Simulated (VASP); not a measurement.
# InP (F-43m) in VASP: further runs

Runs on InP. Level: PBEsol. Tasks: single point.

Everything below comes from runs of VASP 6.6.1. Logs are shortened: lines on timing, memory, paths and dates and some standing lists are left out, and cuts for length are marked.

### Step 1. The cell of the first run

It takes space group F-43m (No. 216, cubic). The conventional cell has a = 5.879 Å, b = 5.879 Å, c = 5.879 Å, α = 90.00°, β = 90.00°, γ = 90.00°. In (site symmetry -43m) has 4 P at 2.55 Å within 3.4 Å. Within 3.4 Å of P (site symmetry -43m) lie 4 In at 2.55 Å.

### Step 2. Single point, PBEsol

Contents of INCAR:

```
PREC = Accurate
ENCUT = 500
EDIFF = 1E-6
ISMEAR = 0
SIGMA = 0.02
LREAL = F
LASPH = T
NELM = 120
ALGO = Normal
ISIF = 2
LWAVE = F
LCHARG = T
GGA = PS
LELF = T
LVHAR = T
NBANDS = 16
GGA_COMPAT = F
```

Contents of KPOINTS:

```
regular mesh
0
Gamma
  10 10 10
```

Contents of POSCAR:

```
InP
1.0
    0.0000000000      2.9394336340      2.9394336340
    2.9394336340      0.0000000000      2.9394336340
    2.9394336340      2.9394336340      0.0000000000
In P
1 1
Direct
    0.0000000000      0.0000000000      0.0000000000
    0.2500000000      0.2500000000      0.2500000000
```

Potentials or basis: VASP PAW PBE potentials, release 64 (In_d, P).

Command:

```
$ cat potpaw_PBE.64/In_d/POTCAR potpaw_PBE.64/P/POTCAR > POTCAR
$ mpirun -np 1 vasp_std > vasp.out
```

OUTCAR:

```text
PREC = Accurate
   ENCUT = 500
   EDIFF = 1E-6
   ISMEAR = 0
   LREAL = F
   LASPH = T
   NELM = 120
   ISIF = 2
   GGA = PS

 ion  position               nearest neighbor table
   1  0.000  0.000  0.000-   2 2.55   2 2.55   2 2.55   2 2.55
   2  0.250  0.250  0.250-   1 2.55   1 2.55   1 2.55   1 2.55

  LATTYP: Found a face centered cubic cell.
 ALAT       =     5.8788672680

  Lattice vectors:

 A1 = (   0.0000000000,   2.9394336340,   2.9394336340)
 A2 = (   2.9394336340,   0.0000000000,   2.9394336340)
 A3 = (   2.9394336340,   2.9394336340,   0.0000000000)

Analysis of symmetry for initial positions (statically):
=====================================================================
 Subroutine PRICEL returns:
 Original cell was already a primitive cell.

 Routine SETGRP: Setting up the symmetry group for a
 face centered cubic supercell.

 Subroutine GETGRP returns: Found 24 space group operations
 (whereof 24 operations were pure point group operations)
 out of a pool of 48 trial point group operations.

The static configuration has the point symmetry T_d .

Analysis of symmetry for dynamics (positions and initial velocities):
=====================================================================
 Subroutine PRICEL returns:
 Original cell was already a primitive cell.

 Routine SETGRP: Setting up the symmetry group for a
 face centered cubic supercell.

 Subroutine GETGRP returns: Found 24 space group operations
 (whereof 24 operations were pure point group operations)
 out of a pool of 48 trial point group operations.

The dynamic configuration has the point symmetry T_d .

 Subroutine INISYM returns: Found 24 space group operations
 (whereof 24 operations are pure point group operations),
 and found     1 'primitive' translations

----------------------------------------------------------------------------------------

                                     Primitive cell

  volume of cell :      50.7950

  direct lattice vectors                    reciprocal lattice vectors
     0.000000000  2.939433634  2.939433634    -0.170100796  0.170100796  0.170100796
     2.939433634  0.000000000  2.939433634     0.170100796 -0.170100796  0.170100796
     2.939433634  2.939433634  0.000000000     0.170100796  0.170100796 -0.170100796

  length of vectors
     4.156986911  4.156986911  4.156986911     0.294623221  0.294623221  0.294623221

  position of ions in fractional coordinates (direct lattice)
     0.000000000  0.000000000  0.000000000
     0.250000000  0.250000000  0.250000000

  ion indices of the primitive-cell ions
   primitive index   ion index
                 1           1
                 2           2

----------------------------------------------------------------------------------------

 KPOINTS: regular mesh

Automatic generation of k-mesh.
 Grid dimensions read from file:
 generate k-points for:   10   10   10

 Generating k-lattice:

  Cartesian coordinates                     Fractional coordinates (reciprocal lattice)
    -0.017010080  0.017010080  0.017010080     0.100000000  0.000000000  0.000000000
     0.017010080 -0.017010080  0.017010080     0.000000000  0.100000000  0.000000000
     0.017010080  0.017010080 -0.017010080     0.000000000  0.000000000  0.100000000

  Length of vectors
     0.029462322  0.029462322  0.029462322

  Shift w.r.t. Gamma in fractional coordinates (k-lattice)
     0.000000000  0.000000000  0.000000000

 Subroutine IBZKPT returns following result:
 ===========================================

 Found     47 irreducible k-points:

 Following reciprocal coordinates:
            Coordinates               Weight
  0.000000  0.000000  0.000000      1.000000
  0.100000  0.000000  0.000000      8.000000
  0.200000  0.000000  0.000000      8.000000
  0.300000  0.000000  0.000000      8.000000
  0.400000  0.000000  0.000000      8.000000
  0.500000  0.000000  0.000000      4.000000
[... 16 lines left out ...]
  0.300000  0.300000  0.000000      6.000000
  0.400000  0.300000  0.000000     24.000000
 [... further k-points ...]
   k-points           NKPTS =     47   k-points in BZ     NKDIM =     47   number of bands    NBANDS=     16
   number of dos      NEDOS =    301   number of ions     NIONS =      2
   total plane-waves  NPLWV =  27000
   dimension x,y,z NGX =    30 NGY =   30 NGZ =   30
   dimension x,y,z NGXF=    60 NGYF=   60 NGZF=   60
   ions per type =               1   1
   NGX,Y,Z   is equivalent  to a cutoff of  12.00, 12.00, 12.00 a.u.
   NGXF,Y,Z  is equivalent  to a cutoff of  24.00, 24.00, 24.00 a.u.
 SYSTEM =  unknown system
   PREC   = accura    normal or accurate (medium, high low for compatibility)
   ISTART =      0    job   : 0-new  1-cont  2-samecut
   ICHARG =      2    charge: 1-file 2-atom 10-const
   ISPIN  =      1    spin polarized calculation?
   LNONCOLLINEAR =      F non collinear calculations
   LSORBIT =      F    spin-orbit coupling
   LASPH  =      T    aspherical Exc in radial PAW
   ENCUT  =  500.0 eV  36.75 Ry    6.06 a.u.   7.58  7.58  7.58*2*pi/ulx,y,z
   NELM   =    120;   NELMIN=  2; NELMDL= -5     # of ELM steps
   EDIFF  = 0.1E-05   stopping-criterion for ELM
   LREAL  =      F    real-space projection
   EDIFFG = 0.1E-04   stopping-criterion for IOM
   NSW    =      0    number of steps for IOM
   IBRION =     -1    ionic relax: 0-MD 1-quasi-New 2-CG
   NFREE  =      0    steps in history (QN), initial steepest desc. (CG)
   ISIF   =      2    stress and relaxation
   ISYM   =      2    0-nonsym 1-usesym 2-fastsym
   POTIM  = 0.5000    time-step for ionic-motion
   TEBEG  =    0.0;   TEEND  =   0.0 temperature during run
   PSTRESS=    0.0 pullay stress
   NELECT =      18.0000    total number of electrons
   NUPDOWN=      -1.0000    fix difference up-down
   EMIN   =  10.00;   EMAX   =-10.00  energy-range for DOS
   EFERMI =   0.00;   METHOD = LEGACY
   ISMEAR =     0;   SIGMA  =   0.02  broadening in eV -4-tet -1-fermi 0-gaus
   EFERMI_NEDOS =   21; number of points for ismear=-14 and -15
   IALGO  =     38    algorithm
   IMIX   =      4    mixing-type and parameters
     AMIX     =   0.40;   BMIX     =  1.00
     AMIX_MAG =   1.60;   BMIX_MAG =  1.00
  volume/ion in A,a.u.               =      25.40       171.39
  Fermi-wavevector in a.u.,A,eV,Ry     =   1.158489  2.189227 18.260343  1.342097
  Thomas-Fermi vector in A             =   2.295091
   LORBIT       =      0    0 simple, 1 ext, 2 COOP (PROOUT), +10 PAW based schemes
   GGA     = PS    functional components
   LHFCALC =     F    Hartree Fock is set to
   AEXX    =    0.0000 exact exchange contribution
   IVDW    =     0    specifies the selected vdW correction
   LEPSILON=     F    determine dielectric tensor
   LRPA    =     F    only Hartree local field effects (RPA)
 non-spin polarized calculation
 Gauss-broadening in eV      SIGMA  =   0.02
  energy-cutoff  :      500.00
  volume of cell :       50.80
 maximum number of plane-waves:      1308
   NGX = 15   NGY = 15   NGZ = 15

 number of electron      18.0000005 magnetization

 Free energy of the ion-electron system (eV)
  ---------------------------------------------------
  ext. energy  EPLUGINS =         0.00000000
  ---------------------------------------------------
  free energy    TOTEN  =        -9.15667643 eV

  energy without entropy =       -9.15667643  energy(sigma->0) =       -9.15667643

 E-fermi :   5.0960     XC(G=0):  -9.4394

 val. band max:        4.9910112730   @ k =   0.0000   0.0000   0.0000
 cond. band min:       5.5572765773   @ k =   0.0000   0.0000   0.0000
 fundamental gap:      0.5662653043
 Fermi energy:         5.0960009870

 k-point     1 :       0.0000    0.0000    0.0000
  band No.  band energies     occupation
      1      -9.1384      2.00000
      2      -9.1384      2.00000
      3      -9.1384      2.00000
      4      -8.9883      2.00000
      5      -8.9883      2.00000
      6      -6.4942      2.00000
[... 8 lines left out ...]
     15      14.4067      0.00000
     16      14.4067      0.00000

 k-point     2 :       0.1000    0.0000    0.0000
  band No.  band energies     occupation
      1      -9.1508      2.00000
      2      -9.1336      2.00000
      3      -9.1336      2.00000
      4      -8.9883      2.00000
      5      -8.9883      2.00000
      6      -6.3799      2.00000
[... 8 lines left out ...]
     15      13.8923      0.00000
     16      13.8923      0.00000

 k-point     3 :       0.2000    0.0000    0.0000
  band No.  band energies     occupation
      1      -9.1817      2.00000
      2      -9.1219      2.00000
      3      -9.1219      2.00000
      4      -8.9873      2.00000
      5      -8.9873      2.00000
      6      -6.0513      2.00000
[... 8 lines left out ...]
     15      13.4632      0.00000
     16      14.1510      0.00000

 k-point     4 :       0.3000    0.0000    0.0000
  band No.  band energies     occupation
      1      -9.2178      2.00000
      2      -9.1098      2.00000
      3      -9.1098      2.00000
      4      -8.9834      2.00000
      5      -8.9834      2.00000
      6      -5.5589      2.00000
[... 8 lines left out ...]
     15      13.7519      0.00000
     16      13.7519      0.00000

 k-point     5 :       0.4000    0.0000    0.0000
  band No.  band energies     occupation
      1      -9.2457      2.00000
      2      -9.1024      2.00000
      3      -9.1024      2.00000
      4      -8.9778      2.00000
      5      -8.9778      2.00000
      6      -5.0331      2.00000
[... 8 lines left out ...]
     15      14.7203      0.00000
     16      14.7203      0.00000

 k-point     6 :       0.5000    0.0000    0.0000
  band No.  band energies     occupation
      1      -9.2561      2.00000
      2      -9.1002      2.00000
      3      -9.1002      2.00000
      4      -8.9751      2.00000
      5      -8.9751      2.00000
      6      -4.7743      2.00000
[... 8 lines left out ...]
     15      15.5794      0.00000
     16      15.5794      0.00000

 k-point     7 :       0.1000    0.1000    0.0000
  band No.  band energies     occupation
      1      -9.1599      2.00000
      2      -9.1291      2.00000
      3      -9.1291      2.00000
      4      -8.9922      2.00000
      5      -8.9850      2.00000
      6      -6.3421      2.00000
[... 8 lines left out ...]
     15      14.1273      0.00000
     16      14.4986      0.00000

 k-point     8 :       0.2000    0.1000    0.0000
  band No.  band energies     occupation
      1      -9.1855      2.00000
      2      -9.1192      2.00000
      3      -9.1171      2.00000
      4      -8.9953      2.00000
      5      -8.9817      2.00000
      6      -6.0852      2.00000
[... 8 lines left out ...]
     15      14.2750      0.00000
     16      14.9079      0.00000

 k-point     9 :       0.3000    0.1000    0.0000
  band No.  band energies     occupation
      1      -9.2168      2.00000
      2      -9.1090      2.00000
      3      -9.1042      2.00000
      4      -8.9950      2.00000
      5      -8.9777      2.00000
      6      -5.6448      2.00000
[... 8 lines left out ...]
     15      14.3664      0.00000
     16      14.6271      0.00000
[... 172 lines left out ...]
 k-point    19 :       0.5000    0.2000    0.0000
  band No.  band energies     occupation
      1      -9.2689      2.00000
      2      -9.0872      2.00000
      3      -9.0756      2.00000
      4      -8.9988      2.00000
      5      -8.9703      2.00000
      6      -4.6064      2.00000
[... 8 lines left out ...]
     15      15.6635      0.00000
     16      16.2256      0.00000

 k-point    20 :      -0.4000    0.2000    0.0000
  band No.  band energies     occupation
      1      -9.2658      2.00000
      2      -9.0902      2.00000
      3      -9.0783      2.00000
      4      -8.9893      2.00000
      5      -8.9783      2.00000
      6      -4.5317      2.00000
[... 8 lines left out ...]
     15      14.3975      0.00000
     16      15.9921      0.00000

 k-point    21 :      -0.3000    0.2000    0.0000
  band No.  band energies     occupation
      1      -9.2510      2.00000
      2      -9.0942      2.00000
      3      -9.0873      2.00000
      4      -8.9880      2.00000
      5      -8.9826      2.00000
      6      -4.8934      2.00000
[... 8 lines left out ...]
     15      15.1229      0.00000
     16      16.3151      0.00000

 k-point    22 :      -0.2000    0.2000    0.0000
  band No.  band energies     occupation
      1      -9.2280      2.00000
      2      -9.1017      2.00000
      3      -9.1003      2.00000
      4      -8.9931      2.00000
      5      -8.9802      2.00000
      6      -5.3923      2.00000
[... 8 lines left out ...]
     15      15.1411      0.00000
     16      16.1497      0.00000

 k-point    23 :       0.3000    0.3000    0.0000
  band No.  band energies     occupation
      1      -9.2662      2.00000
      2      -9.0721      2.00000
      3      -9.0721      2.00000
      4      -9.0198      2.00000
      5      -8.9657      2.00000
      6      -5.2476      2.00000
[... 8 lines left out ...]
     15      15.1581      0.00000
     16      17.6944      0.00000

 k-point    24 :       0.4000    0.3000    0.0000
  band No.  band energies     occupation
      1      -9.2855      2.00000
      2      -9.0631      2.00000
      3      -9.0598      2.00000
      4      -9.0233      2.00000
      5      -8.9621      2.00000
      6      -4.8292      2.00000
[... 8 lines left out ...]
     15      15.5788      0.00000
     16      17.5755      0.00000

 [... further k-points ...]
[... 5 lines left out ...]
  --------------------------------------------------------------------------------------
  -------------------------------------------------------------------------------------
  Total       -0.0098051     -0.0098051     -0.0098051      0.0000000      0.0000000     -0.0000000
  in kB       -0.3092715     -0.3092715     -0.3092715      0.0000000      0.0000000     -0.0000000
  external PRESSURE =      -0.3092715 kB  Pullay stress =       0.0000000 kB

 VOLUME and BASIS-vectors are now :
 -----------------------------------------------------------------------------
  energy-cutoff  :      500.00
  volume of cell :       50.80
      direct lattice vectors                 reciprocal lattice vectors
     0.000000000  2.939433634  2.939433634    -0.170100796  0.170100796  0.170100796
     2.939433634  0.000000000  2.939433634     0.170100796 -0.170100796  0.170100796
     2.939433634  2.939433634  0.000000000     0.170100796  0.170100796 -0.170100796

 POSITION                                       TOTAL-FORCE (eV/Angst)
 -----------------------------------------------------------------------------------
      0.00000      0.00000      0.00000         0.000000     -0.000000      0.000000
      1.46972      1.46972      1.46972        -0.000000      0.000000     -0.000000
 -----------------------------------------------------------------------------------
    total drift:                                0.000000      0.000000     -0.000000

  FREE ENERGIE OF THE ION-ELECTRON SYSTEM (eV)
  ---------------------------------------------------
  free  energy   TOTEN  =        -9.1566764324 eV

  energy  without entropy=       -9.1566764324  energy(sigma->0) =       -9.15667643
```

Run time: 31 s. Hardware: 1 thread of Intel Xeon Platinum 8259CL at 2.50GHz (Skylake/Cascade Lake), shared host; peak memory 0.18 GiB.

Results:

```yaml
Free_energy: -9.1567 eV
Pressure: 0.0 GPa
Band_gap_on_the_k_mesh: 0.57 eV
```

Caveat: semilocal functionals underestimate gaps, and a narrow one can read as zero; the PAW data sets were made with another functional, which shifts forces and pressure a little; spin-orbit coupling is left out, which moves the levels of the heavy elements.

### Step 3. Single point, PBEsol

Contents of INCAR:

```
  PREC = Accurate
  ENCUT = 500
  EDIFF = 1E-6
  ISMEAR = 0
  SIGMA = 0.01
  LREAL = False
  LASPH = True
  NELM = 120
  ALGO = Normal
  ISIF = 2
  LWAVE = False
  LCHARG = True
  GGA = PS
  LELF = True
  LVHAR = True
  NBANDS = 16
  GGA_COMPAT = False
```

KPOINTS is that of step 2.

POSCAR is that of step 2.

Potentials or basis: VASP PAW PBE potentials, release 64 (In_d, P).

Command:

```
$ cat potpaw_PBE.64/In_d/POTCAR potpaw_PBE.64/P/POTCAR > POTCAR
$ mpirun -np 1 vasp_std > vasp.out
```

Run time: 31 s. Hardware: 1 thread of Intel Xeon Platinum 8259CL at 2.50GHz (Skylake/Cascade Lake), shared host; peak memory 0.19 GiB.

The run converged. Its results:

- Free energy: -9.1567 eV
- Pressure: 0.0 GPa
- Band gap on the k mesh: 0.57 eV

Levels at points of the mesh, in eV from the valence-band top:
| k point | band 7 | band 8 | band 9 | band 10 | band 11 | band 12 |
| --- | --- | --- | --- | --- | --- | --- |
| (0.00, 0.00, 0.00) | 0.00 | 0.00 | 0.00 | 0.57 | 4.02 | 4.02 |
| (0.50, 0.00, 0.00) | -5.75 | -0.97 | -0.97 | 1.38 | 4.74 | 4.74 |
| (0.50, 0.50, 0.00) | -5.78 | -2.32 | -2.32 | 1.65 | 2.17 | 9.04 |

Caveat: semilocal functionals underestimate gaps, and a narrow one can read as zero; the PAW data sets were made with another functional, which shifts forces and pressure a little; spin-orbit coupling is left out, which moves the levels of the heavy elements.
